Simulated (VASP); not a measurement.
InP, 4 atoms in the cell. The cell holds a slab with vacuum, 4 atoms: a = 4.202 Å, b = 4.202 Å, c = 18.508 Å, α = 90.00°, β = 90.00°, γ = 120.00°.  This cell differs from its parent crystal: layers slid over each other.

| Quantity | Value |
| --- | --- |
| Program | VASP 6.6.1 |
| Task | single point |
| Functional | PBE |
| Dispersion | D3(BJ) |
| Potentials or basis | VASP PAW PBE potentials, release 64 (In_d, P) |
| Cutoff | 400 eV |
| k mesh | 9 × 9 × 1 |
| Occupations | gaussian, width 0.05 eV |
| Spin | no spin polarisation |
| Dipole correction | yes |
| Further INCAR settings | ALGO = Normal; EDIFF = 1e-06; NBANDS = 26; NELMDL = -8 |

Potentials or basis: VASP PAW PBE potentials, release 64 (In_d, P).

Run with:

```bash
$ cat potpaw_PBE.64/In_d/POTCAR potpaw_PBE.64/P/POTCAR > POTCAR
$ mpirun -np 1 vasp_std > vasp.out
```

Hardware: 1 thread of Intel(R) Xeon(R) Processor (Emerald Rapids), on a shared host.

Task: Estimate the wall time of this run.

Result: It took 2.1 min on 1 thread of Intel(R) Xeon(R) Processor (Emerald Rapids) (shared host), peak memory 0.32 GiB. Counts: scf iterations 25, k points 12.
